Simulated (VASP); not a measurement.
Wanted: the native input for a VASP 6.6.1 run.

```
Task                   : single point
Functional             : PBE
Potentials or basis    : VASP PAW PBE potentials, release 64 (Mn_sv, O_h)
Cutoff                 : 1340 eV
k mesh                 : 12 × 12 × 12
Occupations            : gaussian, width 0.05 eV
Spin                   : collinear spin, ferromagnetic start
Starting moments       : [0.5, 0.0] μB
Hubbard terms          : Mn d U = 3.9 eV
Dipole correction      : no
Further INCAR settings : ALGO = Normal; EDIFF = 1e-06; NBANDS = 22
```

The structure of MnO lies in POSCAR:

```
MnO
1.0
    0.0000000000      2.2664570858      2.2664570858
    2.2664570858      0.0000000000      2.2664570858
    2.2664570858      2.2664570858      0.0000000000
Mn O
1 1
Direct
    0.0000000000      0.0000000000      0.0000000000
    0.5000000000      0.5000000000      0.5000000000
```

These files were run (other wordings do the same):

INCAR

```
SYSTEM = MnO
  ALGO = Normal
  EDIFF = 1E-6
  ENCUT = 1340
  GGA = PE
  GGA_COMPAT = .FALSE.
  ISIF = 2
  ISMEAR = 0
  ISPIN = 2
  LASPH = .TRUE.
  LCHARG = .FALSE.
  LDAU = .TRUE.
  LDAUJ = 0 0
  LDAUL = 2 -1
  LDAUPRINT = 1
  LDAUTYPE = 2
  LDAUU = 3.9 0
  LMAXMIX = 4
  LORBIT = 11
  LREAL = .FALSE.
  LWAVE = .FALSE.
  MAGMOM = 0.5 0
  NBANDS = 22
  NELM = 200
  PREC = Accurate
  SIGMA = 0.05
```

KPOINTS

```
k-points
0
G
  12 12 12
  0 0 0
```

Potentials or basis: VASP PAW PBE potentials, release 64 (Mn_sv, O_h).

Launch:

```sh
$ cat potpaw_PBE.64/Mn_sv/POTCAR potpaw_PBE.64/O_h/POTCAR > POTCAR
$ mpirun -np 1 vasp_std > vasp.out
```

Results of the run:

```yaml
Pressure: -2.5 GPa
Band_gap_on_the_k_mesh: 0.06 eV (least direct gap 2.29 eV)
Net_moment: 5.00 μB per cell
Site_moments: Mn +4.51; O +0.13 μB
Valence_electrons_inside_the_program's_atomic_spheres: Mn 12.86; O 3.34
```

Caveat: a cell with one magnetic atom can't hold antiferromagnetic order, which such compounds often take.

Wall time 4.4 min on 1 thread of Intel(R) Xeon(R) Platinum 8488C (Sapphire Rapids) (shared host), peak memory 0.44 GiB.
